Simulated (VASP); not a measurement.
# Al16N15O (a cell with a defect) in VASP: a series of runs

The runs below take Al16N15O (a cell with a defect) through single point, relaxation of the atoms, with PBE.

Everything below comes from runs of VASP 6.6.1. Logs are shortened: lines on timing, memory, paths and dates and some standing lists are left out, and cuts for length are marked.

## 1. The cell of the first run

The cell holds a defect, 32 atoms: a = 6.260 Å, b = 6.260 Å, c = 10.036 Å, α = 90.00°, β = 90.00°, γ = 120.00°.

## 2. Single point, PBE

INCAR reads:

```
  ALGO = Normal
  EDIFF = 1E-6
  ENCUT = 520
  GGA = PE
  GGA_COMPAT = False
  ISIF = 2
  ISMEAR = -1
  LASPH = True
  LCHARG = True
  LELF = True
  LREAL = Auto
  LVHAR = True
  LWAVE = False
  NBANDS = 86
  NELECT = 128.0
  NELM = 120
  PREC = Accurate
  SIGMA = 0.01
```

KPOINTS reads:

```
k-points
0
Gamma
  1 1 1
```

POSCAR reads:

```
Al16N15O
1.0
    6.2604124029      0.0000000578      0.0000000000
   -3.1302062515      5.4216761502      0.0000000000
    0.0000000000      0.0000000000     10.0361163407
Al N O
16 15 1
Direct
    0.3328281699      0.1686944309      0.2481053363
    0.1665851068      0.3350971620      0.5017722843
    0.3332905211      0.1683937404      0.7507253203
    0.1665793615      0.3350042114      0.9991047190
    0.3329026871      0.6662924390      0.2482195609
    0.1772388810      0.8404567959      0.5013568943
    0.3332379829      0.6668948935      0.7506609710
    0.1676173827      0.8355506868      0.9996685768
    0.8353192631      0.1686934016      0.2481840759
    0.6611697730      0.3242845443      0.5013675254
    0.8347224222      0.1683086710      0.7506565433
    0.6659957767      0.3338990466      0.9996063955
    0.8337163277      0.6677342653      0.2403065225
    0.6619176535      0.8397220985      0.5015715234
    0.8338313177      0.6677431957      0.7522972837
    0.6661751759      0.8353488627      0.9995521568
    0.3317668919      0.1698714890      0.4390460376
    0.1679565017      0.3334207826      0.1894687922
    0.3324963961      0.1691831528      0.9400302171
    0.1680779622      0.3333252808      0.6899182348
    0.3318749862      0.6682059418      0.4390409407
    0.1678302574      0.8333316787      0.1917812800
    0.3325646039      0.6701474907      0.9399722469
    0.1662585947      0.8324579242      0.6878991096
    0.8335611472      0.1698657216      0.4390575754
    0.6678948057      0.3334314480      0.1917375245
    0.8315364095      0.1690729510      0.9399518837
    0.6690439478      0.3351566119      0.6879239937
    0.6682107714      0.8332878978      0.1915547746
    0.8323040734      0.6693710989      0.9413599943
    0.6690691805      0.8321027391      0.6880622550
    0.8324096653      0.6692946264      0.4384852518
```

Potentials or basis: VASP PAW PBE potentials, release 64 (Al, N, O).

Run with:

```sh
> cat potpaw_PBE.64/Al/POTCAR potpaw_PBE.64/N/POTCAR potpaw_PBE.64/O/POTCAR > POTCAR
> mpirun -np 1 vasp_gam > vasp.out
```

OUTCAR:

```text
EDIFF = 1E-6
   ENCUT = 520
   GGA = PE
   ISIF = 2
   ISMEAR = -1
   LASPH = True
   LREAL = Auto
   NELECT = 128.0
   NELM = 120
   PREC = Accurate

 ion  position               nearest neighbor table
   1  0.333  0.169  0.248-  18 1.88  26 1.90  22 1.90  17 1.92   8 3.08  12 3.08   4 3.08   6 3.10
                            10 3.10   9 3.11   5 3.11   2 3.12  13 3.13  13 3.13   5 3.15   9 3.15
   2  0.167  0.335  0.502-  20 1.89  17 1.90  25 1.91  21 1.91   7 3.08  11 3.08   3 3.08   5 3.11
                             9 3.11   1 3.12  14 3.13   6 3.13  10 3.13  14 3.13  10 3.13   6 3.13
   3  0.333  0.168  0.751-  20 1.89  19 1.90  28 1.93  24 1.93  10 3.07   6 3.07   4 3.08  12 3.08
                             8 3.08   2 3.08  11 3.12   7 3.12  15 3.13  15 3.13   7 3.14  11 3.14
   4  0.167  0.335  0.999-  19 1.89  18 1.91  27 1.91  23 1.91  11 3.07   7 3.07   9 3.08   5 3.08
                             3 3.08   1 3.08  12 3.13  16 3.13   8 3.13   8 3.13  16 3.13  12 3.13
   5  0.333  0.666  0.248-  22 1.89  18 1.90  29 1.90  21 1.92   4 3.08  16 3.08   8 3.08  14 3.11
                             6 3.11   2 3.11   1 3.11   9 3.12  13 3.13  13 3.13   9 3.15   1 3.15
   6  0.177  0.840  0.501-  24 1.87  21 1.88  17 1.89  32 1.97  10 3.03  14 3.04   3 3.07   7 3.08
                             1 3.10   5 3.11   2 3.13   2 3.13  15 3.13  13 3.21  14 3.22  10 3.23
   7  0.333  0.667  0.751-  23 1.90  20 1.91  24 1.91  31 1.93  14 3.07   4 3.07   6 3.08   2 3.08
                            16 3.08   8 3.09   3 3.12  11 3.12  15 3.13  15 3.13  11 3.14   3 3.14
   8  0.168  0.836  1.000-  23 1.89  19 1.91  30 1.91  22 1.93  13 3.02  15 3.07   1 3.08   3 3.08
                             5 3.08   7 3.09  12 3.12  16 3.12   4 3.13   4 3.13  16 3.14  12 3.14
   9  0.835  0.169  0.248-  26 1.89  18 1.90  29 1.91  25 1.92   4 3.08  16 3.08  12 3.08  14 3.11
[... 17 lines left out ...]
  19  0.332  0.169  0.940-   4 1.89   3 1.90  12 1.90   8 1.91
  20  0.168  0.333  0.690-   2 1.89   3 1.89  11 1.91   7 1.91
  21  0.332  0.668  0.439-   6 1.88  14 1.90   2 1.91   5 1.92
  22  0.168  0.833  0.192-  13 1.88   5 1.89   1 1.90   8 1.93
[... 8 lines left out ...]
  31  0.669  0.832  0.688-  14 1.87  15 1.90   7 1.93  11 1.93
  32  0.832  0.669  0.438-  14 1.95   6 1.97  10 1.97  13 1.99

  LATTYP: Found a hexagonal cell.
 ALAT       =     6.2604124029
 C/A-ratio  =     1.6031078617

  Lattice vectors:

 A1 = (   6.2604124029,   0.0000000578,   0.0000000000)
 A2 = (  -3.1302062515,   5.4216761502,   0.0000000000)
 A3 = (   0.0000000000,   0.0000000000,  10.0361163407)

Analysis of symmetry for initial positions (statically):
=====================================================================
 Subroutine PRICEL returns:
 Original cell was already a primitive cell.

 Routine SETGRP: Setting up the symmetry group for a
 hexagonal supercell.

 Subroutine GETGRP returns: Found  1 space group operations
 (whereof  1 operations were pure point group operations)
 out of a pool of 24 trial point group operations.
[... 164 lines left out ...]
   EMIN   =  10.00;   EMAX   =-10.00  energy-range for DOS
   EFERMI =   0.00;   METHOD = LEGACY
   ISMEAR =    -1;   SIGMA  =   0.01  broadening in eV -4-tet -1-fermi 0-gaus
   EFERMI_NEDOS =   21; number of points for ismear=-14 and -15
   IALGO  =     38    algorithm
   IMIX   =      4    mixing-type and parameters
     AMIX     =   0.40;   BMIX     =  1.00
     AMIX_MAG =   1.60;   BMIX_MAG =  1.00
  volume/ion in A,a.u.               =      10.65        71.84
  Fermi-wavevector in a.u.,A,eV,Ry     =   1.181347  2.232422 18.988023  1.395580
  Thomas-Fermi vector in A             =   2.317622
   LORBIT       =      0    0 simple, 1 ext, 2 COOP (PROOUT), +10 PAW based schemes
   GGA     = PE    functional components
   LHFCALC =     F    Hartree Fock is set to
   AEXX    =    0.0000 exact exchange contribution
   IVDW    =     0    specifies the selected vdW correction
   LEPSILON=     F    determine dielectric tensor
   LRPA    =     F    only Hartree local field effects (RPA)
 non-spin polarized calculation
  energy-cutoff  :      520.00
  volume of cell :      340.65
 maximum number of plane-waves:      4582
 NGX is ok and might be reduce to    48

 number of electron     127.9999994 magnetization

 Free energy of the ion-electron system (eV)
  ---------------------------------------------------
  ext. energy  EPLUGINS =         0.00000000
  ---------------------------------------------------
  free energy    TOTEN  =      -235.52360969 eV

  energy without entropy =     -235.52360969  energy(sigma->0) =     -235.52360969

 E-fermi :   6.3303     XC(G=0): -10.7221

 val. band max:        6.0720207876   @ k =   0.0000   0.0000   0.0000
 cond. band min:       9.6570399167   @ k =   0.0000   0.0000   0.0000
 fundamental gap:      3.5850191291
 Fermi energy:         6.3303394714

 k-point     1 :       0.0000    0.0000    0.0000
  band No.  band energies     occupation
      1     -12.8141      2.00000
      2      -8.7323      2.00000
      3      -8.0040      2.00000
      4      -7.8730      2.00000
      5      -7.0367      2.00000
      6      -7.0235      2.00000
[... 68 lines left out ...]
     75      11.8655      0.00000
     76      11.8788      0.00000
 [bands above 76 left out]

------------------------ aborting loop because EDIFF is reached ----------------------------------------

  FORCE on cell =-STRESS in cart. coord.  units (eV):
  Direction    XX          YY          ZZ          XY          YZ          ZX
  --------------------------------------------------------------------------------------
  -------------------------------------------------------------------------------------
  Total       -0.3166802     -1.9642110    -25.7753875     -1.2980645     -0.0387487      0.0383472
  in kB       -1.4894615     -9.2383949   -121.2309700     -6.1052667     -0.1822491      0.1803606
  external PRESSURE =     -43.9862755 kB  Pullay stress =       0.0000000 kB

 VOLUME and BASIS-vectors are now :
 -----------------------------------------------------------------------------
  energy-cutoff  :      520.00
  volume of cell :      340.65
      direct lattice vectors                 reciprocal lattice vectors
     6.260412403  0.000000058  0.000000000     0.159733885  0.092222403  0.000000000
    -3.130206252  5.421676150  0.000000000    -0.000000002  0.184444804  0.000000000
     0.000000000  0.000000000 10.036116341     0.000000000  0.000000000  0.099640136

 POSITION                                       TOTAL-FORCE (eV/Angst)
 -----------------------------------------------------------------------------------
      1.55559      0.91461      2.49001         0.105558     -0.072084     -0.361223
     -0.00603      1.81679      5.03585        -0.085502      0.051718     -0.473693
      1.55943      0.91298      7.53437         0.059301     -0.045117     -0.456508
     -0.00578      1.81628     10.02713        -0.111556      0.067339     -0.421497
     -0.00152      3.61242      2.49116         0.118465     -0.069668     -0.379294
     -1.52121      4.55668      5.03168         0.008884      0.086995     -0.362184
[... 24 lines left out ...]
      1.58400      4.51139      6.90547        -0.142175      0.102852      0.429097
      3.11620      3.62870      4.40069         0.090037     -0.057812      0.143293
 -----------------------------------------------------------------------------------
    total drift:                               -0.004366      0.005854      0.018550

  FREE ENERGIE OF THE ION-ELECTRON SYSTEM (eV)
  ---------------------------------------------------
  free  energy   TOTEN  =      -235.5236096898 eV

  energy  without entropy=     -235.5236096898  energy(sigma->0) =     -235.52360969
```

OSZICAR:

```text
N       E                     dE             d eps       ncg     rms          rms(c)
DAV:   1     0.913499664505E+03    0.91350E+03   -0.68942E+04   172   0.143E+03
DAV:   2    -0.181962717652E+03   -0.10955E+04   -0.10134E+04   226   0.314E+02
DAV:   3    -0.274647666521E+03   -0.92685E+02   -0.91754E+02   208   0.978E+01
DAV:   4    -0.276338705165E+03   -0.16910E+01   -0.16870E+01   192   0.149E+01
DAV:   5    -0.276367624677E+03   -0.28920E-01   -0.28905E-01   208   0.192E+00    0.352E+01
DAV:   6    -0.235512865462E+03    0.40855E+02   -0.17105E+02   200   0.362E+01    0.123E+01
DAV:   7    -0.235599878218E+03   -0.87013E-01   -0.72932E+00   192   0.775E+00    0.864E+00
DAV:   8    -0.235552043883E+03    0.47834E-01   -0.92715E-01   194   0.371E+00    0.185E+00
DAV:   9    -0.235521478016E+03    0.30566E-01   -0.15933E-01   224   0.156E+00    0.959E-01
DAV:  10    -0.235520257872E+03    0.12201E-02   -0.67962E-02   192   0.754E-01    0.450E-01
DAV:  11    -0.235524544050E+03   -0.42862E-02   -0.13755E-02   216   0.406E-01    0.358E-01
DAV:  12    -0.235523540957E+03    0.10031E-02   -0.58595E-03   224   0.301E-01    0.101E-01
DAV:  13    -0.235523601906E+03   -0.60949E-04   -0.30016E-03   192   0.149E-01    0.428E-02
DAV:  14    -0.235523602851E+03   -0.94500E-06   -0.17600E-04   200   0.470E-02    0.212E-02
DAV:  15    -0.235523610408E+03   -0.75571E-05   -0.52100E-05   192   0.212E-02    0.117E-02
DAV:  16    -0.235523609690E+03    0.71847E-06   -0.72476E-06   176   0.100E-02
   1 F= -.23552361E+03 E0= -.23552361E+03  d E =-.644646E-11
```

stdout:

```text
POSCAR found type information on POSCAR AlN O
 POSCAR found :  3 types and      32 ions
 scaLAPACK will be used
 LDA part: xc-table for (Slater+PW92), standard interpolation
 POSCAR, INCAR and KPOINTS ok, starting setup
 FFT: planning ... GRIDC
 FFT: planning ... GRID_SOFT
 FFT: planning ... GRID
 WAVECAR not read
 entering main loop
 the old and the new charge density differ
 old charge density:   129.00000 new  128.00000
    0.352E+01
```

Wall time 69 s (1 thread of Intel Xeon 8481C, shared host); peak memory 0.41 GiB.

What came out:

```
Free energy   : -235.5236 eV
Largest force : 0.582 eV/Å
```

Forces on the atoms (eV/Å):
```
Al   0.106 -0.072 -0.361
Al  -0.086  0.052 -0.474
Al   0.059 -0.045 -0.457
Al  -0.112  0.067 -0.421
Al   0.118 -0.070 -0.379
Al   0.009  0.087 -0.362
Al   0.091 -0.112 -0.454
Al  -0.125  0.045 -0.422
Al   0.109 -0.077 -0.373
Al  -0.076 -0.048 -0.360
Al   0.136 -0.038 -0.457
Al  -0.102  0.093 -0.416
Al   0.123 -0.075 -0.426
Al  -0.167  0.096 -0.421
Al   0.102 -0.063 -0.440
Al  -0.091  0.057 -0.419
N    0.154 -0.089  0.414
N   -0.179  0.117  0.363
N    0.212 -0.130  0.445
N   -0.175  0.112  0.544
N    0.178 -0.080  0.426
N   -0.283  0.044  0.377
N    0.177 -0.066  0.444
N   -0.180  0.091  0.456
N    0.153 -0.125  0.422
N   -0.164  0.244  0.378
N    0.140 -0.130  0.445
N   -0.163  0.122  0.454
N   -0.092  0.056  0.406
N    0.176 -0.110  0.496
N   -0.142  0.103  0.429
O    0.090 -0.058  0.143
```

Caveat: the k points lie up to 1.16 Å⁻¹ apart, too coarse for converged energies, forces and pressures; the cell carries a net charge on a neutralising background, which shifts energy and pressure; the cell is charged against a uniform background, so pressure and absolute levels hang on convention.

## 3. Single point, PBE

INCAR reads:

```
SYSTEM = Al16N15O
PREC = Accurate
ENCUT = 520
EDIFF = 1E-6
ISMEAR = -1
SIGMA = 0.01
LREAL = Auto
LASPH = .TRUE.
NELM = 120
ALGO = Normal
ISIF = 2
LWAVE = .FALSE.
LCHARG = .TRUE.
GGA = PE
LELF = .TRUE.
LVHAR = .TRUE.
NBANDS = 86
NELECT = 128.0
GGA_COMPAT = .FALSE.
```

KPOINTS reads:

```
Automatic mesh
0
Gamma
  2 2 2
  0.5 0.5 0.5
```

POSCAR is that of step 2.

Potentials or basis: VASP PAW PBE potentials, release 64 (Al, N, O).

Run with:

```sh
> cat potpaw_PBE.64/Al/POTCAR potpaw_PBE.64/N/POTCAR potpaw_PBE.64/O/POTCAR > POTCAR
> mpirun -np 1 vasp_std > vasp.out
```

Wall time 21 min (1 thread of Oxide Virtual Turin-like, shared host); peak memory 0.51 GiB.

It converged, with:

| Item | Value |
| --- | --- |
| Free energy | -245.1625 eV |
| Largest force | 0.234 eV/Å |

Forces in eV/Å, atoms in the order of the input:
```
Al   0.105 -0.072 -0.070
Al  -0.088  0.054 -0.107
Al   0.095 -0.065 -0.104
Al  -0.115  0.070 -0.090
Al   0.121 -0.072 -0.090
Al  -0.061  0.052 -0.068
Al   0.093 -0.078 -0.102
Al  -0.110  0.058 -0.093
Al   0.112 -0.077 -0.084
Al  -0.080  0.030 -0.066
Al   0.107 -0.058 -0.105
Al  -0.104  0.073 -0.087
Al   0.127 -0.077 -0.101
Al  -0.105  0.061 -0.125
Al   0.108 -0.067 -0.100
Al  -0.111  0.069 -0.092
N    0.140 -0.080  0.081
N   -0.171  0.112  0.077
N    0.180 -0.111  0.100
N   -0.166  0.106  0.122
N    0.173 -0.084  0.096
N   -0.194  0.089  0.069
N    0.170 -0.097  0.101
N   -0.162  0.093  0.119
N    0.154 -0.119  0.091
N   -0.157  0.145  0.072
N    0.163 -0.108  0.103
N   -0.158  0.105  0.116
N   -0.173  0.102  0.110
N    0.169 -0.105  0.109
N   -0.151  0.109  0.085
O    0.089 -0.057  0.033
```

Levels at points of the mesh, in eV from the Fermi level:
| k point | band 61 | band 62 | band 63 | band 64 | band 65 | band 66 | band 67 | band 68 |
| --- | --- | --- | --- | --- | --- | --- | --- | --- |
| (0.25, 0.25, 0.25) | -0.79 | -0.74 | -0.62 | -0.44 | 5.18 | 5.37 | 5.86 | 5.98 |

Caveat: the k points lie up to 0.58 Å⁻¹ apart; the cell carries a net charge on a neutralising background, which shifts energy and pressure; the cell is charged against a uniform background, so pressure and absolute levels hang on convention.

(Continued in part 2 of 2.)
